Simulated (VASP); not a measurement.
# NaSiPt3 (P1) in VASP: further runs

The runs below take NaSiPt3 through single point, with PBE.

All numbers are computed with VASP 6.6.1; they aren't measurements. Logs are shortened: lines on timing, memory, paths and dates and some standing lists are left out, and cuts for length are marked.

## (1) The cell of the first run

The typed cell holds 10 atoms: a = 5.539 Å, b = 5.630 Å, c = 5.803 Å, α = 89.54°, β = 89.62°, γ = 60.82°.

## (2) Single point, PBE

INCAR

```
SYSTEM = NaSiPt3
PREC = Accurate
ENCUT = 400
EDIFF = 1E-6
ISMEAR = -1
SIGMA = 0.05
LREAL = .False.
LASPH = .True.
NELM = 120
ALGO = Normal
ISIF = 2
LWAVE = .False.
LCHARG = .False.
GGA = PE
NBANDS = 52
GGA_COMPAT = .False.
```

KPOINTS

```
Automatic mesh
0
Gamma
  3 3 3
  0 0 0
```

POSCAR

```
NaSiPt3
1.0
    2.7817830000      4.7900370000      0.0187180000
   -2.8725500000      4.8424410000      0.0229700000
   -0.0042190000      0.0238820000      5.8025380000
Si Pt Na
2 6 2
Direct
    0.3823570547      0.3093225202      0.5015286246
    0.6430585838      0.6787728117      0.4967045141
    0.5561974413      0.4784344015      0.2526302211
    0.4960257512      0.9751339084      0.2071803001
    0.0283797085      0.5067213469      0.2414756093
    0.0193996232      0.4754397839      0.7387984406
    0.5233745914      0.9577134041      0.7567912175
    0.5080207613      0.5075596675      0.7904703462
    0.0114321640      0.9832603480      0.0261405479
    0.9808855454      0.9757797050      0.4903397659
```

Potentials or basis: VASP PAW PBE potentials, release 64 (Si, Pt, Na_pv).

On the command line:

```console
$ cat potpaw_PBE.64/Si/POTCAR potpaw_PBE.64/Pt/POTCAR potpaw_PBE.64/Na_pv/POTCAR > POTCAR
$ mpirun -np 1 vasp_std > vasp.out
```

OUTCAR:

```text
SYSTEM = NaSiPt3
   PREC = Accurate
   ENCUT = 400
   EDIFF = 1E-6
   ISMEAR = -1
   LREAL = .False.
   LASPH = .True.
   NELM = 120
   ISIF = 2
   GGA = PE

 ion  position               nearest neighbor table
   1  0.382  0.309  0.502-   3 2.18   6 2.23   7 2.28   5 2.29   8 2.31   4 2.40  10 2.91   2 3.06
                             2 3.11
   2  0.643  0.679  0.497-   3 2.02   7 2.05   4 2.22   8 2.25   6 2.31   5 2.38   1 3.06   1 3.11

   3  0.556  0.478  0.253-   2 2.02   1 2.18   4 2.66   8 2.69   5 2.70   5 2.85  10 2.99   9 3.00
                             4 3.02   8 3.13
   4  0.496  0.975  0.207-   2 2.22   1 2.40   7 2.62   3 2.66   5 2.85   5 2.86   9 2.87   3 3.02
                             9 3.06   7 3.19
   5  0.028  0.507  0.241-   1 2.29   2 2.38   3 2.70   4 2.85   3 2.85   4 2.86   6 2.89   9 2.91
                            10 2.92   6 2.93
   6  0.019  0.475  0.739-   1 2.23   2 2.31   8 2.76   7 2.77   8 2.82   5 2.89   7 2.89   5 2.93
                            10 3.07
   7  0.523  0.958  0.757-   2 2.05   1 2.28   8 2.58   4 2.62   6 2.77   6 2.89  10 3.00   8 3.06
                             4 3.19
   8  0.508  0.508  0.790-   2 2.25   1 2.31   7 2.58   3 2.69   6 2.76   6 2.82   7 3.06   9 3.07
                             3 3.13
   9  0.011  0.983  0.026-  10 2.70   4 2.87   5 2.91   3 3.00   4 3.06   8 3.07
  10  0.981  0.976  0.490-   9 2.70   1 2.91   5 2.92   3 2.99   7 3.00   6 3.07

  LATTYP: Found a triclinic cell.
 ALAT       =     5.6303912796
 B/A-ratio  =     1.0042956432
 C/A-ratio  =     1.0305835584
 COS(alpha) =     0.0015171513
 COS(beta)  =     0.0079903279
 COS(gamma) =     0.5181381633

  Lattice vectors:

 A1 = (  -2.8725500000,   4.8424410000,   0.0229700000)
 A2 = (  -5.6543330000,   0.0524040000,   0.0042520000)
 A3 = (  -0.0042190000,   0.0238820000,   5.8025380000)

Analysis of symmetry for initial positions (statically):
=====================================================================
 Subroutine PRICEL returns:
 Original cell was already a primitive cell.

 Routine SETGRP: Setting up the symmetry group for a
 triclinic supercell.

 Subroutine GETGRP returns: Found  1 space group operations
 (whereof  1 operations were pure point group operations)
 out of a pool of  2 trial point group operations.

The static configuration has the point symmetry C_1 .

Analysis of symmetry for dynamics (positions and initial velocities):
=====================================================================
 Subroutine PRICEL returns:
 Original cell was already a primitive cell.

 Routine SETGRP: Setting up the symmetry group for a
 triclinic supercell.

 Subroutine GETGRP returns: Found  1 space group operations
 (whereof  1 operations were pure point group operations)
 out of a pool of  2 trial point group operations.

The dynamic configuration has the point symmetry C_1 .

 Subroutine INISYM returns: Found  1 space group operations
 (whereof  1 operations are pure point group operations),
 and found     1 'primitive' translations

----------------------------------------------------------------------------------------

                                     Primitive cell

  volume of cell :     158.0016

  direct lattice vectors                    reciprocal lattice vectors
     2.781783000  4.790037000  0.018718000     0.177832988  0.105492489 -0.000304883
    -2.872550000  4.842441000  0.022970000    -0.175909117  0.102160225 -0.000548372
    -0.004219000  0.023882000  5.802538000     0.000122697 -0.000744714  0.172341534

  length of vectors
     5.539234738  5.630391280  5.802588680     0.206768783  0.203423277  0.172343187

  position of ions in fractional coordinates (direct lattice)
     0.382357055  0.309322520  0.501528625
     0.643058584  0.678772812  0.496704514
     0.556197441  0.478434402  0.252630221
     0.496025751  0.975133908  0.207180300
     0.028379708  0.506721347  0.241475609
     0.019399623  0.475439784  0.738798441
     0.523374591  0.957713404  0.756791218
     0.508020761  0.507559667  0.790470346
     0.011432164  0.983260348  0.026140548
     0.980885545  0.975779705  0.490339766

  ion indices of the primitive-cell ions
   primitive index   ion index
                 1           1
                 2           2
                 3           3
                 4           4
                 5           5
                 6           6
                 7           7
                 8           8
                 9           9
                10          10

----------------------------------------------------------------------------------------

 KPOINTS: Automatic mesh

Automatic generation of k-mesh.
 Grid dimensions read from file:
 generate k-points for:    3    3    3

 Generating k-lattice:

  Cartesian coordinates                     Fractional coordinates (reciprocal lattice)
     0.059277663  0.035164163 -0.000101628     0.333333333  0.000000000 -0.000000000
    -0.058636372  0.034053408 -0.000182791     0.000000000  0.333333333 -0.000000000
     0.000040899 -0.000248238  0.057447178     0.000000000  0.000000000  0.333333333

  Length of vectors
     0.068922928  0.067807759  0.057447729

  Shift w.r.t. Gamma in fractional coordinates (k-lattice)
     0.000000000  0.000000000  0.000000000

 Subroutine IBZKPT returns following result:
 ===========================================

 Found     14 irreducible k-points:

 Following reciprocal coordinates:
            Coordinates               Weight
  0.000000  0.000000  0.000000      1.000000
  0.333333 -0.000000  0.000000      2.000000
  0.000000  0.333333  0.000000      2.000000
  0.333333  0.333333  0.000000      2.000000
 -0.333333  0.333333  0.000000      2.000000
  0.000000  0.000000  0.333333      2.000000
  0.333333 -0.000000  0.333333      2.000000
 -0.333333 -0.000000  0.333333      2.000000
  0.000000  0.333333  0.333333      2.000000
  0.333333  0.333333  0.333333      2.000000
 -0.333333  0.333333  0.333333      2.000000
  0.000000 -0.333333  0.333333      2.000000
  0.333333 -0.333333  0.333333      2.000000
 -0.333333 -0.333333  0.333333      2.000000
   k-points           NKPTS =     14   k-points in BZ     NKDIM =     14   number of bands    NBANDS=     52
   number of dos      NEDOS =    301   number of ions     NIONS =     10
   total plane-waves  NPLWV =  57600
   dimension x,y,z NGX =    36 NGY =   40 NGZ =   40
   dimension x,y,z NGXF=    72 NGYF=   80 NGZF=   80
   ions per type =               2   6   2
   NGX,Y,Z   is equivalent  to a cutoff of  10.80, 11.81, 11.46 a.u.
   NGXF,Y,Z  is equivalent  to a cutoff of  21.61, 23.62, 22.92 a.u.
 SYSTEM =  NaSiPt3
   PREC   = accura    normal or accurate (medium, high low for compatibility)
   ISTART =      0    job   : 0-new  1-cont  2-samecut
   ICHARG =      2    charge: 1-file 2-atom 10-const
   ISPIN  =      1    spin polarized calculation?
   LNONCOLLINEAR =      F non collinear calculations
   LSORBIT =      F    spin-orbit coupling
   LASPH  =      T    aspherical Exc in radial PAW
   ENCUT  =  400.0 eV  29.40 Ry    5.42 a.u.   9.03  9.18  9.46*2*pi/ulx,y,z
   NELM   =    120;   NELMIN=  2; NELMDL= -5     # of ELM steps
   EDIFF  = 0.1E-05   stopping-criterion for ELM
   LREAL  =      F    real-space projection
   EDIFFG = 0.1E-04   stopping-criterion for IOM
   NSW    =      0    number of steps for IOM
   IBRION =     -1    ionic relax: 0-MD 1-quasi-New 2-CG
   NFREE  =      0    steps in history (QN), initial steepest desc. (CG)
   ISIF   =      2    stress and relaxation
   ISYM   =      2    0-nonsym 1-usesym 2-fastsym
   POTIM  = 0.5000    time-step for ionic-motion
   TEBEG  =    0.0;   TEEND  =   0.0 temperature during run
   PSTRESS=    0.0 pullay stress
   NELECT =      82.0000    total number of electrons
   NUPDOWN=      -1.0000    fix difference up-down
   EMIN   =  10.00;   EMAX   =-10.00  energy-range for DOS
   EFERMI =   0.00;   METHOD = LEGACY
   ISMEAR =    -1;   SIGMA  =   0.05  broadening in eV -4-tet -1-fermi 0-gaus
   EFERMI_NEDOS =   21; number of points for ismear=-14 and -15
   IALGO  =     38    algorithm
   IMIX   =      4    mixing-type and parameters
     AMIX     =   0.40;   BMIX     =  1.00
     AMIX_MAG =   1.60;   BMIX_MAG =  1.00
  volume/ion in A,a.u.               =      15.80       106.62
  Fermi-wavevector in a.u.,A,eV,Ry     =   1.315605  2.486133 23.549198  1.730817
  Thomas-Fermi vector in A             =   2.445776
   LORBIT       =      0    0 simple, 1 ext, 2 COOP (PROOUT), +10 PAW based schemes
   GGA     = PE    functional components
   LHFCALC =     F    Hartree Fock is set to
   AEXX    =    0.0000 exact exchange contribution
   IVDW    =     0    specifies the selected vdW correction
   LEPSILON=     F    determine dielectric tensor
   LRPA    =     F    only Hartree local field effects (RPA)
 non-spin polarized calculation
  energy-cutoff  :      400.00
  volume of cell :      158.00
 maximum number of plane-waves:      2890
   NGX = 19   NGY = 19   NGZ = 19

 number of electron      81.9999999 magnetization

 Free energy of the ion-electron system (eV)
  ---------------------------------------------------
  ext. energy  EPLUGINS =         0.00000000
  ---------------------------------------------------
  free energy    TOTEN  =       -52.10894662 eV

  energy without entropy =      -52.07662462  energy(sigma->0) =      -52.09278562

 E-fermi :   8.7791     XC(G=0): -11.6752

 val. band max:        8.6674995090   @ k =   0.3333  -0.0000   0.0000
 cond. band min:       8.8114564765   @ k =   0.3333   0.3333   0.3333
 fundamental gap:      0.1439569674
 Fermi energy:         8.7791014739

 k-point     1 :       0.0000    0.0000    0.0000
  band No.  band energies     occupation
      1     -15.3168      2.00000
      2     -15.2466      2.00000
      3     -15.2265      2.00000
      4     -14.8364      2.00000
      5     -14.7738      2.00000
      6     -14.7686      2.00000
[... 44 lines left out ...]
     51      13.7049      0.00000
     52      14.0295      0.00000
[... 713 lines left out ...]
     51      14.8421      0.00000
     52      15.3453      0.00000

------------------------ aborting loop because EDIFF is reached ----------------------------------------

  FORCE on cell =-STRESS in cart. coord.  units (eV):
  Direction    XX          YY          ZZ          XY          YZ          ZX
  --------------------------------------------------------------------------------------
  -------------------------------------------------------------------------------------
  Total       17.2603487     25.5510650     35.4630504     -3.8664867      3.0248178     -3.0946146
  in kB      175.0244097    259.0944212    359.6045224    -39.2071775     30.6724366    -31.3801936
  external PRESSURE =     264.5744511 kB  Pullay stress =       0.0000000 kB

 VOLUME and BASIS-vectors are now :
 -----------------------------------------------------------------------------
  energy-cutoff  :      400.00
  volume of cell :      158.00
      direct lattice vectors                 reciprocal lattice vectors
     2.781783000  4.790037000  0.018718000     0.177832988  0.105492489 -0.000304883
    -2.872550000  4.842441000  0.022970000    -0.175909117  0.102160225 -0.000548372
    -0.004219000  0.023882000  5.802538000     0.000122697 -0.000744714  0.172341534

 POSITION                                       TOTAL-FORCE (eV/Angst)
 -----------------------------------------------------------------------------------
      0.17297      3.34136      2.92440         0.917506     -0.883390      0.163900
     -0.16306      6.37905      2.90977         1.972006      2.117282      0.569450
      0.17183      4.98703      1.48730         0.978206     -4.405987     -6.720934
     -1.42216      7.10296      1.23386        -1.589500      2.031681     -0.877824
     -1.37765      2.59548      1.41334         0.498000     -0.360263     -1.937931
     -1.31488      2.41286      4.29819         0.019961      0.076175      2.827015
     -1.29836      7.16273      4.42311        -3.873854      3.207888      4.456767
     -0.04812      4.91014      4.60790         0.990217     -2.460792      1.722329
     -2.79277      4.81676      0.17448        -0.140313      0.023935     -0.704108
     -0.07643      9.43534      2.88599         0.227771      0.653471      0.501337
 -----------------------------------------------------------------------------------
    total drift:                               -0.001041     -0.000887      0.001300

  FREE ENERGIE OF THE ION-ELECTRON SYSTEM (eV)
  ---------------------------------------------------
  free  energy   TOTEN  =       -52.1089466167 eV

  energy  without entropy=      -52.0766246207  energy(sigma->0) =      -52.09278562
```

Wall time 1.9 min (1 thread of Intel Xeon 8481C, shared host); peak memory 0.26 GiB.

Results:

```yaml
Free_energy: -52.1089 eV
Pressure: 26.5 GPa
Largest_force: 8.096 eV/Å
Band_gap_on_the_k_mesh: zero (bands 41 and 42 overlap by 1.38 eV)
```

Forces on the atoms (eV/Å):
```
Si   0.918 -0.883  0.164
Si   1.972  2.117  0.569
Pt   0.978 -4.406 -6.721
Pt  -1.589  2.032 -0.878
Pt   0.498 -0.360 -1.938
Pt   0.020  0.076  2.827
Pt  -3.874  3.208  4.457
Pt   0.990 -2.461  1.722
Na  -0.140  0.024 -0.704
Na   0.228  0.653  0.501
```

Stress tensor (GPa, compression positive):
```
17.50 -3.92 -3.14
-3.92 25.91  3.07
-3.14  3.07 35.96
```

Caveat: the k points lie up to 0.43 Å⁻¹ apart, too coarse for converged energies and pressures of a metal; spin-orbit coupling is left out, which moves the levels of the heavy elements; forces of over 1 eV/Å act on the atoms, so gaps and moduli don't describe the material at rest.

## (3) Single point, PBE

INCAR

```
SYSTEM = NaSiPt3
ALGO = Normal
EDIFF = 1E-6
ENCUT = 400
GGA = PE
GGA_COMPAT = .FALSE.
ISIF = 2
ISMEAR = -1
LASPH = .TRUE.
LCHARG = .FALSE.
LREAL = .FALSE.
LWAVE = .FALSE.
NBANDS = 52
NELM = 120
PREC = Accurate
SIGMA = 0.05
```

KPOINTS

```
k-points
0
G
  3 3 3
  0 0 0
```

POSCAR

```
NaSiPt3
1.0
    2.7817830000      4.7900370000      0.0187180000
   -2.8725500000      4.8424410000      0.0229700000
   -0.0042190000      0.0238820000      5.8025380000
Si Pt Na
2 6 2
Direct
    0.4180800186      0.2833458245      0.4917847888
    0.7033950583      0.6711278368      0.4861691634
    0.5547088698      0.4690660609      0.2344135466
    0.4919970711      0.9818929818      0.2063057092
    0.0248239069      0.5058586753      0.2364030658
    0.0146989338      0.4779103412      0.7454121395
    0.5180340070      0.9753287744      0.7690266117
    0.5083081524      0.4983473535      0.7976503470
    0.0150054513      0.9809407944      0.0140864080
    0.9966075009      0.9716959480      0.5019218564
```

Potentials or basis: VASP PAW PBE potentials, release 64 (Si, Pt, Na_pv).

On the command line:

```console
$ cat potpaw_PBE.64/Si/POTCAR potpaw_PBE.64/Pt/POTCAR potpaw_PBE.64/Na_pv/POTCAR > POTCAR
$ mpirun -np 1 vasp_std > vasp.out
```

Run time: 2 min. Hardware: 1 thread of Intel Xeon 8481C, shared host; peak memory 0.26 GiB.

Results (log left out):

| Quantity | Value |
| --- | --- |
| Free energy | -53.2253 eV |
| Pressure | 21.6 GPa |
| Largest force | 4.321 eV/Å |
| Band gap on the k mesh | zero (bands 41 and 42 overlap by 1.34 eV) |

Forces on the atoms (eV/Å):
```
Si  -1.342 -1.190  1.552
Si  -2.485 -2.157  1.464
Pt  -0.474 -0.252 -1.805
Pt  -0.498  0.654 -0.627
Pt   2.746  0.992 -3.185
Pt   2.212  1.207  2.941
Pt  -0.594  0.241  1.220
Pt   0.168 -0.327 -1.392
Na  -0.152 -0.060 -0.387
Na   0.419  0.893  0.219
```

Stress tensor (GPa, compression positive):
```
16.68  0.68  0.61
 0.68 16.50 -1.31
 0.61 -1.31 31.60
```

Levels at points of the mesh, in eV from the Fermi level:
```tsv
k point	band 38	band 39	band 40	band 41	band 42	band 43	band 44	band 45
(0.00, 0.00, 0.00)	-0.81	-0.60	-0.37	-0.26	-0.19	0.12	0.44	1.24
```

Caveat: the k points lie up to 0.43 Å⁻¹ apart, too coarse for converged energies and pressures of a metal; spin-orbit coupling is left out, which moves the levels of the heavy elements; forces of over 1 eV/Å act on the atoms, so gaps and moduli don't describe the material at rest.

The gap in the log of VASP goes by the Fermi energy; the results here count the filled bands.